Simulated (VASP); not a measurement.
Cu: single point with LDA

Cu:

```
Cu
1.0
     2.52654    0.00000    0.00000
    -1.26327    2.18805    0.00000
     0.00000    0.00000    8.24803
Cu
4
Direct
  0.99523 0.00022 0.99836
  0.32777 0.66229 0.25017
  0.00561 0.00102 0.49917
  0.66019 0.32084 0.75008
```

* Program: VASP 6.6.1
* Task: single point
* Functional: LDA
* Potentials or basis: VASP PAW LDA potentials, release 64 (Cu_sv_GW)
* Cutoff: 820 eV
* k mesh: 7 × 7 × 2
* Occupations: fermi-dirac, width 0.1 eV
* Spin: no spin polarisation
* Dipole correction: no
* Further INCAR settings: ALGO = Normal; EDIFF = 1e-06; NBANDS = 46

```
Pressure               : -9.2 GPa
Largest force          : 0.113 eV/Å
Band gap on the k mesh : zero (bands 38 and 39 overlap by 4.26 eV)
```

Forces on the atoms (eV/Å):
```
Cu   0.012 -0.030  0.108
Cu   0.014  0.019 -0.085
Cu  -0.028 -0.031  0.056
Cu   0.002  0.043 -0.079
```

Stress tensor (GPa, compression positive):
```
-9.10 -0.07  0.02
-0.07 -9.39 -0.01
 0.02 -0.01 -9.14
```

Levels at points of the mesh, in eV from the Fermi level:
```csv
k point,band 35,band 36,band 37,band 38,band 39,band 40,band 41,band 42
"(0.00, 0.00, 0.00)",-2.15,-1.96,-1.96,-1.67,-1.66,-1.08,3.94,12.69
"(0.00, 0.00, 0.50)",-2.26,-2.25,-1.81,-1.80,-1.78,-1.77,7.10,7.13
```

It took 3.6 min on 1 thread of Intel(R) Xeon(R) Platinum 8488C (Sapphire Rapids), on a shared host, peak memory 0.28 GiB.

Caveat: the k points lie up to 0.41 Å⁻¹ apart, too coarse for converged energies and pressures of a metal.
